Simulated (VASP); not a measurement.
A run of VASP 6.6.1 is set up as follows.

The input INCAR:

```
  ALGO = Normal
  EDIFF = 1E-6
  ENCUT = 650
  GGA = PS
  GGA_COMPAT = F
  ISIF = 2
  ISMEAR = 0
  LASPH = T
  LCHARG = F
  LREAL = F
  LWAVE = F
  NBANDS = 50
  NELM = 120
  PREC = Accurate
  SIGMA = 0.03
```

KPOINTS

```
k-points
0
Gamma
  8 8 2
```

File POSCAR:

```
LiMgOF
1.0
    2.9804863305      0.0000000000      0.0000000000
    0.0000000000      2.9804863305      0.0000000000
    0.0000000000      0.0000000000     16.2573894705
Mg O Li F
4 4 4 4
Direct
    0.0000000000      0.0000000000      0.0007740643
    0.5000000000      0.5000000000      0.1293909249
    1.0000000000      1.0000000000      0.2595132305
    0.5000000000      0.5000000000      0.3881300911
    0.5000000000      0.5000000000     -0.0009487144
    0.0000000000      1.0000000000      0.1297324283
    0.5000000000      0.5000000000      0.2591717271
    0.0000000000      1.0000000000      0.3898528698
    1.0000000000      1.0000000000      0.5129675425
    0.5000000000      0.5000000000      0.6352440636
    1.0000000000      1.0000000000      0.7536600918
    0.5000000000      0.5000000000      0.8759366129
    0.5000000000      0.5000000000      0.5159184469
    1.0000000000      1.0000000000      0.6344105819
    0.5000000000      0.5000000000      0.7544935736
    1.0000000000      1.0000000000      0.8729857085
```

Potentials or basis: VASP PAW PBE potentials, release 64 (Mg, O, Li_sv, F).

Command:

```bash
$ cat potpaw_PBE.64/Mg/POTCAR potpaw_PBE.64/O/POTCAR potpaw_PBE.64/Li_sv/POTCAR potpaw_PBE.64/F/POTCAR > POTCAR
$ mpirun -np 1 vasp_std > vasp.out
```

Question: Estimate the band gap on the k mesh.

Answer: 4.97 eV.

Question: Estimate the pressure.

Answer: -3.0 GPa.

Forces on the atoms (eV/Å):
```
Mg   0.000  0.000 -0.001
Mg   0.000  0.000  0.001
Mg   0.000  0.000 -0.001
Mg   0.000  0.000  0.001
O    0.000  0.000  0.017
O    0.000  0.000  0.002
O    0.000  0.000 -0.002
O    0.000  0.000 -0.017
Li   0.000  0.000  0.006
Li   0.000  0.000 -0.004
Li   0.000  0.000  0.004
Li   0.000  0.000 -0.006
F    0.000  0.000 -0.032
F    0.000  0.000 -0.001
F    0.000  0.000  0.001
F    0.000  0.000  0.032
```

Caveat: the PAW data sets were made with another functional, which shifts forces and pressure a little.

Time and hardware: the PBEsol single point behind this (16 atoms in its input) took 6.7 min (wall time) on one MPI rank of Intel Xeon 8481C. The host was shared with other jobs, which can slow a run.
